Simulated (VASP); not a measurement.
# SnS2 (P-3m1) in VASP: G0W0 quasiparticle levels with PBE

Aim: the G0W0 quasiparticle levels of SnS2 with PBE.

All numbers are computed with VASP 6.6.1; they aren't measurements. Logs are shortened: lines on timing, memory, paths and dates and some standing lists are left out, and cuts for length are marked.

## Step 1: The cell of the first run

The structure is trigonal, space group P-3m1 (No. 164). Conventional cell: a = 3.661 Å, b = 3.661 Å, c = 5.962 Å, α = 90.00°, β = 90.00°, γ = 120.00°. Within 3.4 Å of Sn (site symmetry -3m) lie 6 S at 2.57 Å. Within 3.4 Å of S (site symmetry 3m) lie 3 Sn at 2.57 Å.

## Step 2: G0W0 quasiparticle levels, PBE

File POSCAR:

```
SnS2
1.0
    3.6607574624      0.0000000000      0.0000000000
   -1.8303787312      3.1703089595      0.0000000000
    0.0000000000      0.0000000000      5.9618049176
Sn S
1 2
Direct
    0.0000000000      0.0000000000      0.0000000000
    0.3333333333      0.6666666667      0.2455903383
    0.6666666667      0.3333333333      0.7544096617
```

File INCAR.step1:

```
PREC = Accurate
ENCUT = 500
EDIFF = 1E-8
ISMEAR = 0
SIGMA = 0.01
LREAL = F
LASPH = T
NELM = 60
ALGO = Normal
LWAVE = T
LCHARG = F
GGA = PE
```

File INCAR.step2:

```
PREC = Accurate
ENCUT = 500
EDIFF = 1E-8
ISMEAR = 0
SIGMA = 0.01
LREAL = F
LASPH = T
NELM = 1
ALGO = Exact
LWAVE = T
LCHARG = F
GGA = PE
NBANDS = 194
LOPTICS = T
ISTART = 1
```

File INCAR.step3:

```
PREC = Accurate
ENCUT = 500
EDIFF = 1E-8
ISMEAR = 0
SIGMA = 0.01
LREAL = F
LASPH = T
ALGO = EVGW0
LWAVE = F
LCHARG = F
GGA = PE
NELMGW = 1
NBANDS = 194
ENCUTGW = 200.0
NOMEGA = 48
PRECFOCK = Fast
ISTART = 1
NBANDSGW = 21
```

File KPOINTS:

```
regular mesh
0
Gamma
  6 6 2
```

Potentials or basis: VASP PAW PBE potentials, release 64 (Sn_d_GW, S_GW).

Run with:

```console
cat potpaw_PBE.64/Sn_d_GW/POTCAR potpaw_PBE.64/S_GW/POTCAR > POTCAR
cp INCAR.step1 INCAR
mpirun -np 1 vasp_std > vasp.out
cp INCAR.step2 INCAR
mpirun -np 1 vasp_std > vasp.out
cp INCAR.step3 INCAR
mpirun -np 1 vasp_std > vasp.out
```

OUTCAR:

```text
PREC = Accurate
   ENCUT = 500
   EDIFF = 1E-8
   ISMEAR = 0
   LREAL = F
   LASPH = T
   GGA = PE
   NELMGW = 1
   ENCUTGW = 200.0
   PRECFOCK = Fast
   ISTART = 1

 ion  position               nearest neighbor table
   1  0.000  0.000  0.000-   2 2.57   3 2.57   2 2.57   3 2.57   3 2.57   2 2.57
   2  0.333  0.667  0.246-   1 2.57   1 2.57   1 2.57
   3  0.667  0.333  0.754-   1 2.57   1 2.57   1 2.57

  LATTYP: Found a hexagonal cell.
 ALAT       =     3.6607574624
 C/A-ratio  =     1.6285714033

  Lattice vectors:

 A1 = (   3.6607574624,   0.0000000000,   0.0000000000)
 A2 = (  -1.8303787312,   3.1703089595,   0.0000000000)
 A3 = (   0.0000000000,   0.0000000000,   5.9618049176)

Analysis of symmetry for initial positions (statically):
=====================================================================
 Subroutine PRICEL returns:
 Original cell was already a primitive cell.

 Routine SETGRP: Setting up the symmetry group for a
 hexagonal supercell.

 Subroutine GETGRP returns: Found 12 space group operations
 (whereof 12 operations were pure point group operations)
 out of a pool of 24 trial point group operations.

The static configuration has the point symmetry D_3d.

Analysis of symmetry for dynamics (positions and initial velocities):
=====================================================================
 Subroutine PRICEL returns:
 Original cell was already a primitive cell.

 Routine SETGRP: Setting up the symmetry group for a
 hexagonal supercell.

 Subroutine GETGRP returns: Found 12 space group operations
 (whereof 12 operations were pure point group operations)
 out of a pool of 24 trial point group operations.

The dynamic configuration has the point symmetry D_3d.

 Subroutine INISYM returns: Found 12 space group operations
 (whereof 12 operations are pure point group operations),
 and found     1 'primitive' translations

----------------------------------------------------------------------------------------

                                     Primitive cell

  volume of cell :      69.1911

  direct lattice vectors                    reciprocal lattice vectors
     3.660757462  0.000000000  0.000000000     0.273167510  0.157713335  0.000000000
    -1.830378731  3.170308959  0.000000000     0.000000000  0.315426671  0.000000000
     0.000000000  0.000000000  5.961804918     0.000000000  0.000000000  0.167734438

  length of vectors
     3.660757462  3.660757462  5.961804918     0.315426671  0.315426671  0.167734438

  position of ions in fractional coordinates (direct lattice)
     0.000000000  0.000000000  0.000000000
     0.333333333  0.666666667  0.245590338
     0.666666667  0.333333333  0.754409662

  ion indices of the primitive-cell ions
   primitive index   ion index
                 1           1
                 2           2
                 3           3

----------------------------------------------------------------------------------------

 KPOINTS: regular mesh

Automatic generation of k-mesh.
 Grid dimensions read from file:
 generate k-points for:    6    6    2

 Generating k-lattice:

  Cartesian coordinates                     Fractional coordinates (reciprocal lattice)
     0.045527918  0.026285556  0.000000000     0.166666667  0.000000000  0.000000000
     0.000000000  0.052571112  0.000000000     0.000000000  0.166666667  0.000000000
     0.000000000  0.000000000  0.083867219     0.000000000  0.000000000  0.500000000

  Length of vectors
     0.052571112  0.052571112  0.083867219

  Shift w.r.t. Gamma in fractional coordinates (k-lattice)
     0.000000000  0.000000000  0.000000000

 Subroutine IBZKPT returns following result:
 ===========================================

 Found     14 irreducible k-points:

 Following reciprocal coordinates:
            Coordinates               Weight
  0.000000  0.000000  0.000000      1.000000
  0.166667  0.000000  0.000000      6.000000
  0.333333  0.000000  0.000000      6.000000
  0.500000  0.000000  0.000000      3.000000
  0.166667  0.166667  0.000000      6.000000
  0.333333  0.166667  0.000000     12.000000
  0.333333  0.333333  0.000000      2.000000
  0.000000  0.000000  0.500000      1.000000
  0.166667  0.000000  0.500000      6.000000
  0.333333  0.000000  0.500000      6.000000
  0.500000  0.000000  0.500000      3.000000
  0.166667  0.166667  0.500000      6.000000
  0.333333  0.166667  0.500000     12.000000
  0.333333  0.333333  0.500000      2.000000
   k-points           NKPTS =     14   k-points in BZ     NKDIM =     72   number of bands    NBANDS=    194
   number of dos      NEDOS =    301   number of ions     NIONS =      3
   total plane-waves  NPLWV =  37632
   dimension x,y,z NGX =    28 NGY =   28 NGZ =   48
   dimension x,y,z NGXF=    56 NGYF=   56 NGZF=   96
   ions per type =               1   2
   NGX,Y,Z   is equivalent  to a cutoff of  12.72, 12.72, 13.38 a.u.
   NGXF,Y,Z  is equivalent  to a cutoff of  25.43, 25.43, 26.77 a.u.
 SYSTEM =  unknown system
   PREC   = accura    normal or accurate (medium, high low for compatibility)
   ISTART =      1    job   : 0-new  1-cont  2-samecut
   ICHARG =      0    charge: 1-file 2-atom 10-const
   ISPIN  =      1    spin polarized calculation?
   LNONCOLLINEAR =      F non collinear calculations
   LSORBIT =      F    spin-orbit coupling
   LASPH  =      T    aspherical Exc in radial PAW
   ENCUT  =  500.0 eV  36.75 Ry    6.06 a.u.   6.67  6.67 10.87*2*pi/ulx,y,z
   NELM   =     60;   NELMIN=  2; NELMDL=  0     # of ELM steps
   EDIFF  = 0.1E-07   stopping-criterion for ELM
   LREAL  =      F    real-space projection
   EDIFFG = 0.1E-06   stopping-criterion for IOM
   NSW    =      0    number of steps for IOM
   IBRION =     -1    ionic relax: 0-MD 1-quasi-New 2-CG
   NFREE  =      0    steps in history (QN), initial steepest desc. (CG)
   ISIF   =      0    stress and relaxation
   ISYM   =      3    0-nonsym 1-usesym 2-fastsym
   POTIM  = 0.5000    time-step for ionic-motion
   TEBEG  =    0.0;   TEEND  =   0.0 temperature during run
   PSTRESS=    0.0 pullay stress
   NELECT =      26.0000    total number of electrons
   NUPDOWN=      -1.0000    fix difference up-down
   EMIN   =  10.00;   EMAX   =-10.00  energy-range for DOS
   EFERMI =   0.00;   METHOD = LEGACY
   ISMEAR =     0;   SIGMA  =   0.01  broadening in eV -4-tet -1-fermi 0-gaus
   EFERMI_NEDOS =   21; number of points for ismear=-14 and -15
   IALGO  =     38    algorithm
   IMIX   =      4    mixing-type and parameters
     AMIX     =   0.40;   BMIX     =  1.00
     AMIX_MAG =   1.60;   BMIX_MAG =  1.00
  volume/ion in A,a.u.               =      23.06       155.64
  Fermi-wavevector in a.u.,A,eV,Ry     =   1.181361  2.232448 18.988468  1.395613
  Thomas-Fermi vector in A             =   2.317636
   LORBIT       =      0    0 simple, 1 ext, 2 COOP (PROOUT), +10 PAW based schemes
   GGA     = PE    functional components
   LHFCALC =     T    Hartree Fock is set to
   PRECFOCK=fast      Normal, Fast or Accurate (Low or Medium for compatibility)
   ENCUT4O =  -1.0   cutoff for four orbital integrals eV
   NKREDX  =     1    reduce k-point grid by
   NKREDY  =     1    reduce k-point grid by
   NKREDZ  =     1    reduce k-point grid by
   AEXX    =    1.0000 exact exchange contribution
   HFSCREEN=    0.0000 screening length (either q_TF or 0.3 A-1)
   HFSCREENC=   0.0000 screening length for correlation (either q_TF or 0.3 A-1)
   ENCUTFOCK=  -1.0 apply spherical cutoff to Coloumb kernel
   IVDW    =     0    specifies the selected vdW correction
   LEPSILON=     F    determine dielectric tensor
   LRPA    =     F    only Hartree local field effects (RPA)
   LRPAFORCE           =     F    calculate RPA forces
   ENCUTGW             = 200.0    cutoff for response function in eV
   ENCUTGWSOFT         = 160.0    soft cutoff for Coulomb kernel in GW response function in eV
   ENCUTLF             =  -1.0    cutoff for local field effects
   NELMGW              =     1    number of iterations in solving QP/BSE equation
   NELMHF              =     1    number of iterations in the inner HF iteration
   NKREDLFX            =     1    NKREDLFY  =   1   NKREDLFZ  =   1
 non-spin polarized calculation
 Gauss-broadening in eV      SIGMA  =   0.01
  energy-cutoff  :      500.00
  volume of cell :       69.19
 maximum number of plane-waves:      1762
 NGX is ok and might be reduce to    28
  NGX = 16; NGY = 16; NGZ = 28
   NGX = 13   NGY = 13   NGZ = 21
 maximum number of plane-waves:       458

 QP shifts <psi_nk| G(iteration)W_0 |psi_nk>: iteration 1
 for sc-GW calculations column KS-energies equals QP-energies in previous step
 and V_xc(KS)=  KS-energies - (<T + V_ion + V_H > + <T+V_H+V_ion>^1  + <V_x>^1)

 k-point   1 :       0.0000    0.0000    0.0000
  band No.  KS-energies  QP-energies   sigma(KS)   V_xc(KS)     V^pw_x(r,r')   Z            occupation Imag(sigma)

      1     -17.3939     -20.0485     -21.1522     -17.4746     -27.1524       0.7218       2.0000       0.5326
      2     -17.3939     -20.0485     -21.1522     -17.4746     -27.1524       0.7218       2.0000       0.5326
      3     -17.3532     -19.9485     -21.0971     -17.4448     -27.0168       0.7106       2.0000       0.4660
      4     -17.3262     -19.9664     -21.1603     -17.4960     -27.0852       0.7205       2.0000       0.4752
      5     -17.3262     -19.9664     -21.1603     -17.4960     -27.0852       0.7205       2.0000       0.4752
      6     -10.1983     -10.4914     -13.0935     -12.6279     -20.7673       0.6297       2.0000       1.5016
[... 13 lines left out ...]
     20      12.9911      13.4181     -10.2040     -10.7566      -5.1708       0.7728       0.0000      -0.2421
     21      14.0134      14.1656      -9.5649      -9.7648      -4.2432       0.7618       0.0000      -0.3474

 k-point   2 :       0.1667    0.0000    0.0000
  band No.  KS-energies  QP-energies   sigma(KS)   V_xc(KS)     V^pw_x(r,r')   Z            occupation Imag(sigma)

      1     -17.4110     -20.0574     -21.1254     -17.4595     -27.1597       0.7219       2.0000       0.5528
      2     -17.3795     -20.0488     -21.1799     -17.4935     -27.1879       0.7241       2.0000       0.5411
      3     -17.3430     -19.9546     -21.1173     -17.4617     -27.0398       0.7144       2.0000       0.4703
      4     -17.3339     -19.9558     -21.1302     -17.4762     -27.0477       0.7175       2.0000       0.4681
      5     -17.3243     -19.9631     -21.1489     -17.4915     -27.0637       0.7215       2.0000       0.4682
      6      -9.8934     -10.1937     -13.1932     -12.7136     -20.7598       0.6260       2.0000       1.4190
[... 13 lines left out ...]
     20      13.2874      13.7160     -10.0024     -10.5557      -4.9090       0.7746       0.0000      -0.2621
     21      13.5423      13.8795      -9.4073      -9.8425      -4.3806       0.7747       0.0000      -0.2632
[... 258 lines left out ...]
      5     -17.2950     -19.9446     -21.1677     -17.5100     -27.0728       0.7244       2.0000       0.4649
      6      -8.3082      -8.6499     -13.9887     -13.4491     -21.0448       0.6333       2.0000       1.1116
[... 13 lines left out ...]
     20      13.6780      14.0173      -9.8766     -10.3189      -4.6355       0.7672       0.0000      -0.2847
     21      14.0016      14.3189     -10.0333     -10.4519      -4.6943       0.7581       0.0000      -0.3299

 k-point  14 :       0.3333    0.3333    0.5000
  band No.  KS-energies  QP-energies   sigma(KS)   V_xc(KS)     V^pw_x(r,r')   Z            occupation Imag(sigma)

      1     -17.4168     -20.0466     -21.1055     -17.4538     -27.1904       0.7202       2.0000       0.5823
      2     -17.4168     -20.0466     -21.1055     -17.4538     -27.1904       0.7202       2.0000       0.5823
      3     -17.3255     -19.9418     -21.1265     -17.4813     -27.0368       0.7178       2.0000       0.4652
      4     -17.3255     -19.9418     -21.1265     -17.4813     -27.0368       0.7178       2.0000       0.4652
      5     -17.3026     -19.9374     -21.1570     -17.4968     -27.0616       0.7198       2.0000       0.4639
      6      -7.7394      -8.0926     -14.3761     -13.8247     -21.3141       0.6406       2.0000       1.0709
[... 13 lines left out ...]
     20      13.1088      13.4258      -9.9452     -10.3573      -4.8131       0.7691       0.0000      -0.2563
     21      13.1088      13.4258      -9.9452     -10.3573      -4.8131       0.7691       0.0000      -0.2563
```

Run time: 25 min. Hardware: 1 thread of Intel Xeon Platinum 8488C (Sapphire Rapids), shared host; peak memory 1.1 GiB.

What came out:

* Quasiparticle gap: 2.42 eV
* Least direct quasiparticle gap: 2.81 eV
* Band gap of the starting levels on the mesh: 1.52 eV
* Least direct gap of the starting levels on the mesh: 1.94 eV

Caveat: the k points lie up to 0.53 Å⁻¹ apart; bands, screening cutoff and mesh are small and nothing is extrapolated, so the quasiparticle values aren't converged; spin-orbit coupling is left out, which moves the levels of the heavy elements.
